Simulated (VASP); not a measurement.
# Cs2B4H (P4/mmm) in VASP: single point with PBE

Aim: the single point of Cs2B4H with PBE.

All numbers are computed with VASP 6.6.1; they aren't measurements. Logs are shortened: lines on timing, memory, paths and dates and some standing lists are left out, and cuts for length are marked.

### 1 The cell of the first run

Symmetry: P4/mmm, No. 123, tetragonal system. Conventional cell: a = 3.102 Å, b = 3.102 Å, c = 12.958 Å, α = 90.00°, β = 90.00°, γ = 90.00°. Within 4.1 Å of Cs (site symmetry 4/mmm) lie 4 Cs at 3.10 Å and 10 B at 3.16 to 3.77 Å. Cs (site symmetry 4/mmm) has 4 H at 2.19 Å within 2.9 Å. B (site symmetry 4mm) has 4 B at 2.20 Å within 2.9 Å. Within 2.9 Å of B (site symmetry 4mm) lie 4 B at 2.20 Å. Within 2.9 Å of H (site symmetry 4/mmm) lie 4 Cs at 2.19 Å.

### 2 Single point, PBE

File INCAR:

```
SYSTEM = Cs2B4H
PREC = Accurate ; ENCUT = 500
EDIFF = 1E-6 ; ISMEAR = 0
SIGMA = 0.1 ; LREAL = .FALSE.
LASPH = .TRUE. ; NELM = 120
ALGO = Normal ; ISIF = 2
LWAVE = .FALSE. ; LCHARG = .FALSE.
GGA = PE ; NBANDS = 24
GGA_COMPAT = .FALSE.
```

File KPOINTS:

```
Automatic mesh
0
G
  12 12 4
  0 0 0
```

File POSCAR:

```
Cs2B4H
1.0
    3.1018809244      0.0000000000      0.0000000000
    0.0000000000      3.1018809244      0.0000000000
    0.0000000000      0.0000000000     12.9580868434
Cs B H
2 4 1
Direct
    0.5000000000      0.5000000000      0.5000000000
    0.0000000000      0.0000000000      0.0000000000
    0.5000000000      0.5000000000      0.7439416548
    0.5000000000      0.5000000000      0.2560583452
    0.0000000000      0.0000000000      0.7362647803
    0.0000000000      0.0000000000      0.2637352197
    0.5000000000      0.5000000000      0.0000000000
```

Potentials or basis: VASP PAW PBE potentials, release 64 (Cs_sv, B, H).

Launch:

```console
cat potpaw_PBE.64/Cs_sv/POTCAR potpaw_PBE.64/B/POTCAR potpaw_PBE.64/H/POTCAR > POTCAR
mpirun -np 1 vasp_std > vasp.out
```

OUTCAR:

```text
SYSTEM = Cs2B4H
   PREC = Accurate
   ENCUT = 500
   EDIFF = 1E-6
   ISMEAR = 0
   LREAL = .FALSE.
   LASPH = .TRUE.
   NELM = 120
   ISIF = 2
   GGA = PE

 ion  position               nearest neighbor table
   1  0.500  0.500  0.500-
   2  0.000  0.000  0.000-
   3  0.500  0.500  0.744-
   4  0.500  0.500  0.256-
   5  0.000  0.000  0.736-
   6  0.000  0.000  0.264-
   7  0.500  0.500  0.000-

  LATTYP: Found a simple tetragonal cell.
 ALAT       =     3.1018809244
 C/A-ratio  =     4.1774933207

  Lattice vectors:

 A1 = (   3.1018809244,   0.0000000000,   0.0000000000)
 A2 = (   0.0000000000,   3.1018809244,   0.0000000000)
 A3 = (   0.0000000000,   0.0000000000,  12.9580868434)

Analysis of symmetry for initial positions (statically):
=====================================================================
 Subroutine PRICEL returns:
 Original cell was already a primitive cell.

 Routine SETGRP: Setting up the symmetry group for a
 simple tetragonal supercell.

 Subroutine GETGRP returns: Found 16 space group operations
 (whereof 16 operations were pure point group operations)
 out of a pool of 16 trial point group operations.

The static configuration has the point symmetry D_4h.

Analysis of symmetry for dynamics (positions and initial velocities):
=====================================================================
 Subroutine PRICEL returns:
 Original cell was already a primitive cell.

 Routine SETGRP: Setting up the symmetry group for a
 simple tetragonal supercell.

 Subroutine GETGRP returns: Found 16 space group operations
 (whereof 16 operations were pure point group operations)
 out of a pool of 16 trial point group operations.

The dynamic configuration has the point symmetry D_4h.

 Subroutine INISYM returns: Found 16 space group operations
 (whereof 16 operations are pure point group operations),
 and found     1 'primitive' translations

----------------------------------------------------------------------------------------

                                     Primitive cell

  volume of cell :     124.6784

  direct lattice vectors                    reciprocal lattice vectors
     3.101880924  0.000000000  0.000000000     0.322385038  0.000000000  0.000000000
     0.000000000  3.101880924  0.000000000     0.000000000  0.322385038  0.000000000
     0.000000000  0.000000000 12.958086843     0.000000000  0.000000000  0.077171886

  length of vectors
     3.101880924  3.101880924 12.958086843     0.322385038  0.322385038  0.077171886

  position of ions in fractional coordinates (direct lattice)
     0.500000000  0.500000000  0.500000000
     0.000000000  0.000000000  0.000000000
     0.500000000  0.500000000  0.743941655
     0.500000000  0.500000000  0.256058345
     0.000000000  0.000000000  0.736264780
     0.000000000  0.000000000  0.263735220
     0.500000000  0.500000000  0.000000000

  ion indices of the primitive-cell ions
   primitive index   ion index
                 1           1
                 2           2
                 3           3
                 4           4
                 5           5
                 6           6
                 7           7

----------------------------------------------------------------------------------------

 KPOINTS: Automatic mesh

Automatic generation of k-mesh.
 Grid dimensions read from file:
 generate k-points for:   12   12    4

 Generating k-lattice:

  Cartesian coordinates                     Fractional coordinates (reciprocal lattice)
     0.026865420  0.000000000  0.000000000     0.083333333  0.000000000  0.000000000
     0.000000000  0.026865420  0.000000000     0.000000000  0.083333333  0.000000000
     0.000000000  0.000000000  0.019292971     0.000000000  0.000000000  0.250000000

  Length of vectors
     0.026865420  0.026865420  0.019292971

  Shift w.r.t. Gamma in fractional coordinates (k-lattice)
     0.000000000  0.000000000  0.000000000

 Subroutine IBZKPT returns following result:
 ===========================================

 Found     84 irreducible k-points:

 Following reciprocal coordinates:
            Coordinates               Weight
  0.000000  0.000000  0.000000      1.000000
  0.083333  0.000000  0.000000      4.000000
  0.166667  0.000000  0.000000      4.000000
  0.250000  0.000000  0.000000      4.000000
  0.333333  0.000000  0.000000      4.000000
  0.416667  0.000000  0.000000      4.000000
[... 16 lines left out ...]
  0.333333  0.333333  0.000000      4.000000
  0.416667  0.333333  0.000000      8.000000
 [... further k-points ...]
   k-points           NKPTS =     84   k-points in BZ     NKDIM =     84   number of bands    NBANDS=     24
   number of dos      NEDOS =    301   number of ions     NIONS =      7
   total plane-waves  NPLWV =  55296
   dimension x,y,z NGX =    24 NGY =   24 NGZ =   96
   dimension x,y,z NGXF=    48 NGYF=   48 NGZF=  192
   ions per type =               2   4   1
   NGX,Y,Z   is equivalent  to a cutoff of  12.86, 12.86, 12.32 a.u.
   NGXF,Y,Z  is equivalent  to a cutoff of  25.73, 25.73, 24.63 a.u.
 SYSTEM =  Cs2B4H
   PREC   = accura    normal or accurate (medium, high low for compatibility)
   ISTART =      0    job   : 0-new  1-cont  2-samecut
   ICHARG =      2    charge: 1-file 2-atom 10-const
   ISPIN  =      1    spin polarized calculation?
   LNONCOLLINEAR =      F non collinear calculations
   LSORBIT =      F    spin-orbit coupling
   LASPH  =      T    aspherical Exc in radial PAW
   ENCUT  =  500.0 eV  36.75 Ry    6.06 a.u.   5.66  5.66 23.63*2*pi/ulx,y,z
   NELM   =    120;   NELMIN=  2; NELMDL= -5     # of ELM steps
   EDIFF  = 0.1E-05   stopping-criterion for ELM
   LREAL  =      F    real-space projection
   EDIFFG = 0.1E-04   stopping-criterion for IOM
   NSW    =      0    number of steps for IOM
   IBRION =     -1    ionic relax: 0-MD 1-quasi-New 2-CG
   NFREE  =      0    steps in history (QN), initial steepest desc. (CG)
   ISIF   =      2    stress and relaxation
   ISYM   =      2    0-nonsym 1-usesym 2-fastsym
   POTIM  = 0.5000    time-step for ionic-motion
   TEBEG  =    0.0;   TEEND  =   0.0 temperature during run
   PSTRESS=    0.0 pullay stress
   NELECT =      31.0000    total number of electrons
   NUPDOWN=      -1.0000    fix difference up-down
   EMIN   =  10.00;   EMAX   =-10.00  energy-range for DOS
   EFERMI =   0.00;   METHOD = LEGACY
   ISMEAR =     0;   SIGMA  =   0.10  broadening in eV -4-tet -1-fermi 0-gaus
   EFERMI_NEDOS =   21; number of points for ismear=-14 and -15
   IALGO  =     38    algorithm
   IMIX   =      4    mixing-type and parameters
     AMIX     =   0.40;   BMIX     =  1.00
     AMIX_MAG =   1.60;   BMIX_MAG =  1.00
  volume/ion in A,a.u.               =      17.81       120.20
  Fermi-wavevector in a.u.,A,eV,Ry     =   1.029434  1.945347 14.418551  1.059734
  Thomas-Fermi vector in A             =   2.163481
   LORBIT       =      0    0 simple, 1 ext, 2 COOP (PROOUT), +10 PAW based schemes
   GGA     = PE    functional components
   LHFCALC =     F    Hartree Fock is set to
   AEXX    =    0.0000 exact exchange contribution
   IVDW    =     0    specifies the selected vdW correction
   LEPSILON=     F    determine dielectric tensor
   LRPA    =     F    only Hartree local field effects (RPA)
 non-spin polarized calculation
 Gauss-broadening in eV      SIGMA  =   0.10
  energy-cutoff  :      500.00
  volume of cell :      124.68
 maximum number of plane-waves:      3204
 NGX is ok and might be reduce to    24

 number of electron      31.0000004 magnetization

 Free energy of the ion-electron system (eV)
  ---------------------------------------------------
  ext. energy  EPLUGINS =         0.00000000
  ---------------------------------------------------
  free energy    TOTEN  =       -18.74413527 eV

  energy without entropy =      -18.72090746  energy(sigma->0) =      -18.73252136

 E-fermi :   3.0167     XC(G=0):  -9.5291

 val. band max:        3.0162552023   @ k =   0.2500   0.1667   0.5000
 cond. band min:       3.0181263660   @ k =   0.2500   0.1667   0.2500
 fundamental gap:      0.0018711637
 Fermi energy:         3.0166750224

 k-point     1 :       0.0000    0.0000    0.0000
  band No.  band energies     occupation
      1     -20.9497      2.00000
      2     -19.8406      2.00000
      3      -8.0352      2.00000
      4      -6.8123      2.00000
      5      -6.6640      2.00000
      6      -5.5795      2.00000
[... 16 lines left out ...]
     23       7.1461      0.00000
     24       8.2685      0.00000

 k-point     2 :       0.0833    0.0000    0.0000
  band No.  band energies     occupation
      1     -20.8947      2.00000
      2     -19.7788      2.00000
      3      -7.9655      2.00000
      4      -6.7484      2.00000
      5      -6.5798      2.00000
      6      -5.5173      2.00000
[... 16 lines left out ...]
     23       7.3171      0.00000
     24       7.8894      0.00000

 k-point     3 :       0.1667    0.0000    0.0000
  band No.  band energies     occupation
      1     -20.7389      2.00000
      2     -19.6026      2.00000
      3      -7.7648      2.00000
      4      -6.5638      2.00000
      5      -6.4686      2.00000
      6      -6.2276      2.00000
[... 16 lines left out ...]
     23       7.6071      0.00000
     24       7.8363      0.00000
[... 514 lines left out ...]
 k-point    23 :       0.3333    0.3333    0.0000
  band No.  band energies     occupation
      1     -19.5780      2.00000
      2     -18.3178      2.00000
      3      -8.0816      2.00000
      4      -8.0492      2.00000
      5      -7.5281      2.00000
      6      -6.8948      2.00000
[... 16 lines left out ...]
     23       6.8648      0.00000
     24       7.6712      0.00000

 k-point    24 :       0.4167    0.3333    0.0000
  band No.  band energies     occupation
      1     -19.3806      2.00000
      2     -18.1025      2.00000
      3      -8.7807      2.00000
      4      -8.0142      2.00000
      5      -7.8734      2.00000
      6      -6.7724      2.00000
[... 16 lines left out ...]
     23       6.8119      0.00000
     24       7.2281      0.00000

 [... further k-points ...]

------------------------ aborting loop because EDIFF is reached ----------------------------------------

  FORCE on cell =-STRESS in cart. coord.  units (eV):
  Direction    XX          YY          ZZ          XY          YZ          ZX
  --------------------------------------------------------------------------------------
  -------------------------------------------------------------------------------------
  Total        0.5024695      0.5024695     -0.0077288      0.0000000     -0.0000000      0.0000000
  in kB        6.4569758      6.4569758     -0.0993189      0.0000000     -0.0000000      0.0000000
  external PRESSURE =       4.2715443 kB  Pullay stress =       0.0000000 kB

 VOLUME and BASIS-vectors are now :
 -----------------------------------------------------------------------------
  energy-cutoff  :      500.00
  volume of cell :      124.68
      direct lattice vectors                 reciprocal lattice vectors
     3.101880924  0.000000000  0.000000000     0.322385038  0.000000000  0.000000000
     0.000000000  3.101880924  0.000000000     0.000000000  0.322385038  0.000000000
     0.000000000  0.000000000 12.958086843     0.000000000  0.000000000  0.077171886

 POSITION                                       TOTAL-FORCE (eV/Angst)
 -----------------------------------------------------------------------------------
      1.55094      1.55094      6.47904         0.000000     -0.000000      0.000000
      0.00000      0.00000      0.00000         0.000000     -0.000000      0.000000
      1.55094      1.55094      9.64006        -0.000000      0.000000      0.011292
      1.55094      1.55094      3.31803         0.000000      0.000000     -0.011292
      0.00000      0.00000      9.54058         0.000000      0.000000     -0.000088
      0.00000      0.00000      3.41750         0.000000      0.000000      0.000088
      1.55094      1.55094      0.00000         0.000000     -0.000000      0.000000
 -----------------------------------------------------------------------------------
    total drift:                                0.000000     -0.000000     -0.000000

  FREE ENERGIE OF THE ION-ELECTRON SYSTEM (eV)
  ---------------------------------------------------
  free  energy   TOTEN  =       -18.7441352676 eV

  energy  without entropy=      -18.7209074583  energy(sigma->0) =      -18.73252136
```

It took 2.8 min on 1 thread of Intel Xeon 8481C, shared host; peak memory 0.36 GiB.

What came out:

```
Free energy            : -18.7441 eV
Pressure               : 0.4 GPa
Largest force          : 0.011 eV/Å
Band gap on the k mesh : zero (an odd number of electrons rules out a gap without spin polarisation)
```

Forces on the atoms (eV/Å):
```
Cs   0.000  0.000  0.000
Cs   0.000  0.000  0.000
B    0.000  0.000  0.011
B    0.000  0.000 -0.011
B    0.000  0.000  0.000
B    0.000  0.000  0.000
H    0.000  0.000  0.000
```

Caveat: spin-orbit coupling is left out, which moves the levels of the heavy elements; an odd number of electrons without spin polarisation forces a metal; a magnetic or distorted state may lie lower.
